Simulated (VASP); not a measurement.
# BeAl15O23 (a cell with a defect): single point with PBE

BeAl15O23 (a cell with a defect):

```
Al Be O
1.0
     2.40394    1.38792    4.37421
    -4.80788    2.77583    8.74841
     0.00000   -5.55167    8.74841
Al Be O
15 1 23
Direct
  0.65619 0.33091 0.30997
  0.15354 0.07320 0.07705
  0.35945 0.17349 0.17969
  0.63651 0.32843 0.81999
  0.85171 0.42381 0.92629
  0.22442 0.05306 0.57918
  0.31184 0.16867 0.69896
  0.65724 0.82625 0.32334
  0.88197 0.92077 0.42454
  0.14536 0.56141 0.08565
  0.34995 0.67709 0.17697
  0.66375 0.81324 0.82954
  0.85928 0.91964 0.92995
  0.14991 0.56655 0.57837
  0.36076 0.67365 0.67544
  0.76215 0.49661 0.41279
  0.45331 0.02228 0.38262
  0.95818 0.12545 0.27601
  0.05068 0.35887 0.24424
  0.75629 0.21180 0.03614
  0.55233 0.47565 0.12142
  0.44889 0.02329 0.87896
  0.93588 0.12846 0.76572
  0.05448 0.36742 0.73086
  0.32902 0.25537 0.48576
  0.25000 0.28384 0.96643
  0.56875 0.47157 0.61253
  0.45525 0.52155 0.37985
  0.94304 0.62979 0.27552
  0.06312 0.87039 0.22889
  0.75743 0.71050 0.03597
  0.26772 0.78140 0.46623
  0.56443 0.97507 0.12158
  0.44467 0.51998 0.88112
  0.95762 0.62230 0.77466
  0.07154 0.87027 0.72651
  0.75948 0.71222 0.53644
  0.25550 0.78487 0.96831
  0.59438 0.96215 0.62852
```

```
Program             : VASP 6.6.1
Task                : single point
Functional          : PBE
Potentials or basis : VASP PAW PBE potentials, release 64 (Al, Be, O)
Cutoff              : 520 eV
k mesh              : 1 × 1 × 1
Occupations         : fermi-dirac, width 0.01 eV
Spin                : no spin polarisation
```

- Largest force: 0.152 eV/Å

Forces in eV/Å, atoms in the order of the input:
```
Al  -0.018 -0.017 -0.012
Al   0.010  0.002 -0.013
Al   0.010 -0.010  0.011
Al  -0.001 -0.005 -0.009
Al  -0.010 -0.004  0.024
Al  -0.013  0.030  0.019
Al  -0.016 -0.008  0.016
Al   0.013  0.003  0.007
Al   0.010  0.000  0.026
Al  -0.005 -0.012 -0.006
Al   0.021 -0.010  0.008
Al  -0.004  0.002  0.005
Al   0.001  0.012  0.019
Al   0.003 -0.003 -0.003
Al  -0.018  0.002  0.022
Be   0.066 -0.007  0.028
O    0.005  0.011 -0.024
O   -0.010 -0.021  0.003
O    0.000  0.002 -0.016
O    0.000  0.001  0.007
O    0.006 -0.004 -0.007
O    0.004  0.010 -0.001
O   -0.004 -0.024  0.006
O    0.005  0.014  0.017
O   -0.080  0.008 -0.129
O    0.000 -0.003  0.002
O    0.006 -0.026  0.013
O    0.017 -0.005 -0.031
O   -0.010  0.020  0.001
O    0.006  0.000 -0.004
O    0.004  0.004  0.002
O    0.000 -0.010 -0.008
O   -0.006  0.000 -0.007
O    0.002  0.001  0.003
O   -0.001  0.003  0.010
O    0.000  0.011  0.009
O    0.010  0.001  0.000
O   -0.005  0.010 -0.001
O    0.006  0.020  0.014
```

Levels at points of the mesh, in eV from the Fermi level:
```csv
k point,band 89,band 90,band 91,band 92,band 93,band 94,band 95,band 96
"(0.00, 0.00, 0.00)",-0.71,-0.59,-0.53,-0.24,3.24,6.01,7.14,7.40
```

Run time: 89 s on 1 thread of Intel Xeon 8481C (shared host), peak memory 0.52 GiB.

Caveat: the k points lie up to 1.22 Å⁻¹ apart, too coarse for converged energies, forces and pressures; the cell carries a net charge on a neutralising background, which shifts energy and pressure; the cell is charged against a uniform background, so pressure and absolute levels hang on convention.
